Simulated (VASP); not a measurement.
A run of VASP 6.6.1 is set up as follows.

Contents of INCAR:

```
SYSTEM = BAs
PREC = Accurate
ENCUT = 420
EDIFF = 1E-6
ISMEAR = 0
SIGMA = 0.04
LREAL = .FALSE.
LASPH = .TRUE.
NELM = 120
ALGO = Normal
ISIF = 2
LWAVE = .FALSE.
LCHARG = .FALSE.
LDIPOL = .TRUE.
IDIPOL = 3
DIPOL = 0.5 0.5 0.645
GGA = PE
IVDW = 13
NBANDS = 11
GGA_COMPAT = .FALSE.
NELMDL = -8
```

The input KPOINTS:

```
Automatic mesh
0
G
  12 12 1
  0 0 0
```

Contents of POSCAR:

```
BAs
1.0
    3.3770248139      0.0000000000      0.0000000000
   -1.6885124070      2.9245892781      0.0000000000
    0.0000000000      0.0000000000     21.0600000000
B As
1 1
Direct
    0.3333333333      0.6666666667      0.6454859036
    0.0000000000      0.0000000000      0.6441442856
```

Potentials or basis: VASP PAW PBE potentials, release 64 (B, As).

Command:

```sh
$ cat potpaw_PBE.64/B/POTCAR potpaw_PBE.64/As/POTCAR > POTCAR
$ mpirun -np 1 vasp_std > vasp.out
```

(1) Predict the dispersion energy per atom.

(2) Estimate the largest force.

(3) What does it give for the band gap on the k mesh?

Results:

(1) -0.161 eV.

(2) 0.033 eV/Å.

(3) 0.75 eV.

Caveat: semilocal functionals underestimate gaps, and a narrow one can read as zero.

Cost: the PBE+D4 single point behind this (2 atoms in its input) took 67 s on one MPI rank of Intel Xeon 8481C. The host was shared with other jobs.
